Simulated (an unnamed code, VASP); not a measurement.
# One calculation of GdCo3, two programs

```
Gd Co
1.0
     3.86696    0.00000    0.00000
     0.00000    3.86696    0.00000
     0.00000    0.00000    3.86696
Gd Co
1 3
Cartesian
  0.0000 0.0000 0.0000
  0.0000 1.9335 1.9335
  1.9335 1.9335 0.0000
  1.9335 0.0000 1.9335
```

Alike in both runs: task single point; functional PBE; k mesh 8 × 8 × 8; occupations gaussian, width 0.05 eV; collinear spin; Hubbard terms Gd f U = 6.0 eV.

```csv
,VASP,unnamed code
version,VASP 6.6.1,unnamed code
potentials or method,"VASP PAW PBE potentials, release 64 (Gd, Co)","scalar-relativistic, plane waves, PAW"
plane-wave cutoff (eV),520,420
valence electrons in the cell,45,69
```

|  | VASP | unnamed code | unnamed code less VASP |
| --- | --- | --- | --- |
| gap on the k mesh at the Fermi level (eV) | none | none | - |
| pressure (GPa) | 2.6 | 2.6 | 0.00 |
| net moment per atom (μB) | 0.94 | 0.94 | -0.004 |
| size of the moment on the site where the two differ most (μB) | 7.05 | 7.15 | +0.101 |

Site moments also hang on the region over which each program counts them. The programs project onto different local orbitals, so the same U acts differently, and such runs can settle in different states. A gap of «none» marks a metal or a gap that the smearing closes. VASP's potentials hold 45 valence electrons a cell and the unnamed code's 69, so a difference there can come from the potentials and not from the codes. The unnamed code's warnings: filled band counts differ across k points.

Neither program's run includes spin-orbit coupling.

Run times:

|  | VASP | unnamed code |
| --- | --- | --- |
| wall time | not given | 15 s |
| run on | 1 core | 2 threads |
| processor | Intel Xeon 6975P-C (Granite Rapids) | Arm Neoverse V1 |
| launch command | `mpirun -np 1 vasp_std > vasp.out` | `dft run input.yaml --threads 2 --pin off --max-ram 2662MiB --backend cpu --events-out ev --progress --plain --runs-dir out` |

Each run was timed once on a host shared with other jobs, which can slow it. A time includes anything else that the run computed. The unnamed code was a development build.
